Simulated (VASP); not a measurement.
# Ge (Fd-3m) in VASP: single point with PBE

Aim: the single point of Ge with PBE.

Program: VASP 6.6.1. These are calculated values, not measurements. Logs are shortened: lines on timing, memory, paths and dates and some standing lists are left out, and cuts for length are marked.

**1. The cell of the first run**

The structure is cubic, space group Fd-3m (No. 227). The conventional cell has a = 5.761 Å, b = 5.761 Å, c = 5.761 Å, α = 90.00°, β = 90.00°, γ = 90.00°. Within 3.3 Å of Ge (site symmetry -43m) lie 4 Ge at 2.49 Å.

**2. Single point, PBE**

The input, INCAR:

```
SYSTEM = Ge
  ALGO = Normal
  EDIFF = 1E-6
  ENCUT = 500
  GGA = PE
  GGA_COMPAT = .FALSE.
  ISIF = 2
  ISMEAR = -1
  LASPH = .TRUE.
  LCHARG = .FALSE.
  LREAL = .FALSE.
  LWAVE = .FALSE.
  NBANDS = 21
  NELM = 120
  PREC = Accurate
  SIGMA = 0.02
```

The input, KPOINTS:

```
k-points
0
G
  10 10 10
  0 0 0
```

The input, POSCAR:

```
Ge
1.0
    0.0000000000      2.8804751510      2.8804751510
    2.8804751510      0.0000000000      2.8804751510
    2.8804751510      2.8804751510      0.0000000000
Ge
2
Direct
   -0.1250000000     -0.1250000000     -0.1250000000
    0.1250000000      0.1250000000      0.1250000000
```

Potentials or basis: VASP PAW PBE potentials, release 64 (Ge_d).

On the command line:

```
cat potpaw_PBE.64/Ge_d/POTCAR > POTCAR
mpirun -np 1 vasp_std > vasp.out
```

OUTCAR:

```text
SYSTEM = Ge
   EDIFF = 1E-6
   ENCUT = 500
   GGA = PE
   ISIF = 2
   ISMEAR = -1
   LASPH = .TRUE.
   LREAL = .FALSE.
   NELM = 120
   PREC = Accurate

 ion  position               nearest neighbor table
   1  0.875  0.875  0.875-   2 2.49   2 2.49   2 2.49   2 2.49
   2  0.125  0.125  0.125-   1 2.49   1 2.49   1 2.49   1 2.49

  LATTYP: Found a face centered cubic cell.
 ALAT       =     5.7609503020

  Lattice vectors:

 A1 = (   0.0000000000,   2.8804751510,   2.8804751510)
 A2 = (   2.8804751510,   0.0000000000,   2.8804751510)
 A3 = (   2.8804751510,   2.8804751510,   0.0000000000)

Analysis of symmetry for initial positions (statically):
=====================================================================
 Subroutine PRICEL returns:
 Original cell was already a primitive cell.

 Routine SETGRP: Setting up the symmetry group for a
 face centered cubic supercell.

 Subroutine GETGRP returns: Found 48 space group operations
 (whereof 12 operations were pure point group operations)
 out of a pool of 48 trial point group operations.

The static configuration has the point symmetry D_3d.
 The point group associated with its full space group is O_h .

Analysis of symmetry for dynamics (positions and initial velocities):
=====================================================================
 Subroutine PRICEL returns:
 Original cell was already a primitive cell.

 Routine SETGRP: Setting up the symmetry group for a
 face centered cubic supercell.

 Subroutine GETGRP returns: Found 48 space group operations
 (whereof 12 operations were pure point group operations)
 out of a pool of 48 trial point group operations.

The dynamic configuration has the point symmetry D_3d.
 The point group associated with its full space group is O_h .

 Subroutine INISYM returns: Found 48 space group operations
 (whereof 12 operations are pure point group operations),
 and found     1 'primitive' translations

----------------------------------------------------------------------------------------

                                     Primitive cell

  volume of cell :      47.7994

  direct lattice vectors                    reciprocal lattice vectors
     0.000000000  2.880475151  2.880475151    -0.173582473  0.173582473  0.173582473
     2.880475151  0.000000000  2.880475151     0.173582473 -0.173582473  0.173582473
     2.880475151  2.880475151  0.000000000     0.173582473  0.173582473 -0.173582473

  length of vectors
     4.073607025  4.073607025  4.073607025     0.300653662  0.300653662  0.300653662

  position of ions in fractional coordinates (direct lattice)
     0.875000000  0.875000000  0.875000000
     0.125000000  0.125000000  0.125000000

  ion indices of the primitive-cell ions
   primitive index   ion index
                 1           1
                 2           2

----------------------------------------------------------------------------------------

 KPOINTS: k-points

Automatic generation of k-mesh.
 Grid dimensions read from file:
 generate k-points for:   10   10   10

 Generating k-lattice:

  Cartesian coordinates                     Fractional coordinates (reciprocal lattice)
    -0.017358247  0.017358247  0.017358247     0.100000000  0.000000000  0.000000000
     0.017358247 -0.017358247  0.017358247     0.000000000  0.100000000  0.000000000
     0.017358247  0.017358247 -0.017358247     0.000000000  0.000000000  0.100000000

  Length of vectors
     0.030065366  0.030065366  0.030065366

  Shift w.r.t. Gamma in fractional coordinates (k-lattice)
     0.000000000  0.000000000  0.000000000

 Subroutine IBZKPT returns following result:
 ===========================================

 Found     47 irreducible k-points:

 Following reciprocal coordinates:
            Coordinates               Weight
  0.000000  0.000000  0.000000      1.000000
  0.100000  0.000000  0.000000      8.000000
  0.200000  0.000000  0.000000      8.000000
  0.300000  0.000000  0.000000      8.000000
  0.400000  0.000000  0.000000      8.000000
  0.500000  0.000000  0.000000      4.000000
[... 16 lines left out ...]
  0.300000  0.300000  0.000000      6.000000
  0.400000  0.300000  0.000000     24.000000
 [... further k-points ...]
   k-points           NKPTS =     47   k-points in BZ     NKDIM =     47   number of bands    NBANDS=     21
   number of dos      NEDOS =    301   number of ions     NIONS =      2
   total plane-waves  NPLWV =  27000
   dimension x,y,z NGX =    30 NGY =   30 NGZ =   30
   dimension x,y,z NGXF=    60 NGYF=   60 NGZF=   60
   ions per type =               2
   NGX,Y,Z   is equivalent  to a cutoff of  12.24, 12.24, 12.24 a.u.
   NGXF,Y,Z  is equivalent  to a cutoff of  24.49, 24.49, 24.49 a.u.
 SYSTEM =  Ge
   PREC   = accura    normal or accurate (medium, high low for compatibility)
   ISTART =      0    job   : 0-new  1-cont  2-samecut
   ICHARG =      2    charge: 1-file 2-atom 10-const
   ISPIN  =      1    spin polarized calculation?
   LNONCOLLINEAR =      F non collinear calculations
   LSORBIT =      F    spin-orbit coupling
   LASPH  =      T    aspherical Exc in radial PAW
   ENCUT  =  500.0 eV  36.75 Ry    6.06 a.u.   7.43  7.43  7.43*2*pi/ulx,y,z
   NELM   =    120;   NELMIN=  2; NELMDL= -5     # of ELM steps
   EDIFF  = 0.1E-05   stopping-criterion for ELM
   LREAL  =      F    real-space projection
   EDIFFG = 0.1E-04   stopping-criterion for IOM
   NSW    =      0    number of steps for IOM
   IBRION =     -1    ionic relax: 0-MD 1-quasi-New 2-CG
   NFREE  =      0    steps in history (QN), initial steepest desc. (CG)
   ISIF   =      2    stress and relaxation
   ISYM   =      2    0-nonsym 1-usesym 2-fastsym
   POTIM  = 0.5000    time-step for ionic-motion
   TEBEG  =    0.0;   TEEND  =   0.0 temperature during run
   PSTRESS=    0.0 pullay stress
   NELECT =      28.0000    total number of electrons
   NUPDOWN=      -1.0000    fix difference up-down
   EMIN   =  10.00;   EMAX   =-10.00  energy-range for DOS
   EFERMI =   0.00;   METHOD = LEGACY
   ISMEAR =    -1;   SIGMA  =   0.02  broadening in eV -4-tet -1-fermi 0-gaus
   EFERMI_NEDOS =   21; number of points for ismear=-14 and -15
   IALGO  =     38    algorithm
   IMIX   =      4    mixing-type and parameters
     AMIX     =   0.40;   BMIX     =  1.00
     AMIX_MAG =   1.60;   BMIX_MAG =  1.00
  volume/ion in A,a.u.               =      23.90       161.28
  Fermi-wavevector in a.u.,A,eV,Ry     =   1.369788  2.588524 25.528874  1.876319
  Thomas-Fermi vector in A             =   2.495632
   LORBIT       =      0    0 simple, 1 ext, 2 COOP (PROOUT), +10 PAW based schemes
   GGA     = PE    functional components
   LHFCALC =     F    Hartree Fock is set to
   AEXX    =    0.0000 exact exchange contribution
   IVDW    =     0    specifies the selected vdW correction
   LEPSILON=     F    determine dielectric tensor
   LRPA    =     F    only Hartree local field effects (RPA)
 non-spin polarized calculation
  energy-cutoff  :      500.00
  volume of cell :       47.80
 maximum number of plane-waves:      1243
 NGX is ok and might be reduce to    30

 number of electron      28.0000013 magnetization

 Free energy of the ion-electron system (eV)
  ---------------------------------------------------
  ext. energy  EPLUGINS =         0.00000000
  ---------------------------------------------------
  free energy    TOTEN  =        -9.03346552 eV

  energy without entropy =       -9.03330152  energy(sigma->0) =       -9.03338352

 E-fermi :   4.4729     XC(G=0):  -9.6698

 val. band max:        4.2656304290   @ k =   0.1000   0.0000   0.0000
 cond. band min:       4.4790410969   @ k =   0.0000   0.0000   0.0000
 fundamental gap:      0.2134106679
 Fermi energy:         4.4729445565

 k-point     1 :       0.0000    0.0000    0.0000
  band No.  band energies     occupation
      1     -20.2671      2.00000
      2     -20.2671      2.00000
      3     -20.2671      2.00000
      4     -20.2349      2.00000
      5     -20.2349      2.00000
      6     -20.0519      2.00000
[... 13 lines left out ...]
     20      13.8177      0.00000
     21      13.8177      0.00000

 k-point     2 :       0.1000    0.0000    0.0000
  band No.  band energies     occupation
      1     -20.2720      2.00000
      2     -20.2720      2.00000
      3     -20.2656      2.00000
      4     -20.2282      2.00000
      5     -20.2282      2.00000
      6     -20.0604      2.00000
[... 13 lines left out ...]
     20      13.1560      0.00000
     21      13.1560      0.00000

 k-point     3 :       0.2000    0.0000    0.0000
  band No.  band energies     occupation
      1     -20.2797      2.00000
      2     -20.2797      2.00000
      3     -20.2618      2.00000
      4     -20.2160      2.00000
      5     -20.2160      2.00000
      6     -20.0712      2.00000
[... 13 lines left out ...]
     20      12.6725      0.00000
     21      12.6725      0.00000

 k-point     4 :       0.3000    0.0000    0.0000
  band No.  band energies     occupation
      1     -20.2851      2.00000
      2     -20.2851      2.00000
      3     -20.2569      2.00000
      4     -20.2058      2.00000
      5     -20.2058      2.00000
      6     -20.0790      2.00000
[... 13 lines left out ...]
     20      13.0110      0.00000
     21      13.0110      0.00000

 k-point     5 :       0.4000    0.0000    0.0000
  band No.  band energies     occupation
      1     -20.2878      2.00000
      2     -20.2878      2.00000
      3     -20.2529      2.00000
      4     -20.2002      2.00000
      5     -20.2002      2.00000
      6     -20.0828      2.00000
[... 13 lines left out ...]
     20      14.1671      0.00000
     21      14.1671      0.00000
[... 382 lines left out ...]
     20      13.5784      0.00000
     21      15.5581      0.00000

 k-point    22 :      -0.2000    0.2000    0.0000
  band No.  band energies     occupation
      1     -20.2925      2.00000
      2     -20.2925      2.00000
      3     -20.2432      2.00000
      4     -20.2069      2.00000
      5     -20.1872      2.00000
      6     -20.1000      2.00000
[... 13 lines left out ...]
     20      14.0832      0.00000
     21      14.5571      0.00000

 k-point    23 :       0.3000    0.3000    0.0000
  band No.  band energies     occupation
      1     -20.2876      2.00000
      2     -20.2876      2.00000
      3     -20.2664      2.00000
      4     -20.1938      2.00000
      5     -20.1579      2.00000
      6     -20.1470      2.00000
[... 13 lines left out ...]
     20      15.3054      0.00000
     21      15.3594      0.00000

 k-point    24 :       0.4000    0.3000    0.0000
  band No.  band energies     occupation
      1     -20.2964      2.00000
      2     -20.2916      2.00000
      3     -20.2521      2.00000
      4     -20.1808      2.00000
      5     -20.1622      2.00000
      6     -20.1430      2.00000
[... 13 lines left out ...]
     20      15.7753      0.00000
     21      15.9969      0.00000

 [... further k-points ...]

------------------------ aborting loop because EDIFF is reached ----------------------------------------

  FORCE on cell =-STRESS in cart. coord.  units (eV):
  Direction    XX          YY          ZZ          XY          YZ          ZX
  --------------------------------------------------------------------------------------
  -------------------------------------------------------------------------------------
  Total       -0.0453302     -0.0453302     -0.0453302      0.0000000     -0.0000000      0.0000000
  in kB       -1.5194142     -1.5194142     -1.5194142      0.0000000     -0.0000000      0.0000000
  external PRESSURE =      -1.5194142 kB  Pullay stress =       0.0000000 kB

 VOLUME and BASIS-vectors are now :
 -----------------------------------------------------------------------------
  energy-cutoff  :      500.00
  volume of cell :       47.80
      direct lattice vectors                 reciprocal lattice vectors
     0.000000000  2.880475151  2.880475151    -0.173582473  0.173582473  0.173582473
     2.880475151  0.000000000  2.880475151     0.173582473 -0.173582473  0.173582473
     2.880475151  2.880475151  0.000000000     0.173582473  0.173582473 -0.173582473

 POSITION                                       TOTAL-FORCE (eV/Angst)
 -----------------------------------------------------------------------------------
      5.04083      5.04083      5.04083        -0.000000     -0.000000     -0.000000
      0.72012      0.72012      0.72012         0.000000      0.000000      0.000000
 -----------------------------------------------------------------------------------
    total drift:                               -0.000000      0.000000      0.000000

  FREE ENERGIE OF THE ION-ELECTRON SYSTEM (eV)
  ---------------------------------------------------
  free  energy   TOTEN  =        -9.0334655188 eV

  energy  without entropy=       -9.0333015214  energy(sigma->0) =       -9.03338352
```

Wall time 76 s (1 thread of Intel Xeon 8481C, shared host); peak memory 0.18 GiB.

Results:

```
Free energy            : -9.0335 eV
Pressure               : -0.2 GPa
Band gap on the k mesh : zero (filled and empty bands touch)
```

Levels at points of the mesh, in eV from the Fermi level:
```csv
k point,band 11,band 12,band 13,band 14,band 15,band 16,band 17,band 18
"(0.00, 0.00, 0.00)",-12.36,-0.45,0.01,0.01,0.01,2.54,2.54,2.54
"(0.50, 0.00, 0.00)",-10.41,-7.35,-1.32,-1.32,0.03,3.72,3.72,7.11
"(0.50, 0.50, 0.00)",-8.68,-8.68,-2.88,-2.88,0.82,0.82,9.08,9.08
```

Caveat: semilocal functionals underestimate gaps, and a narrow one can read as zero.

The gap in the log of VASP goes by the Fermi energy; the results here count the filled bands.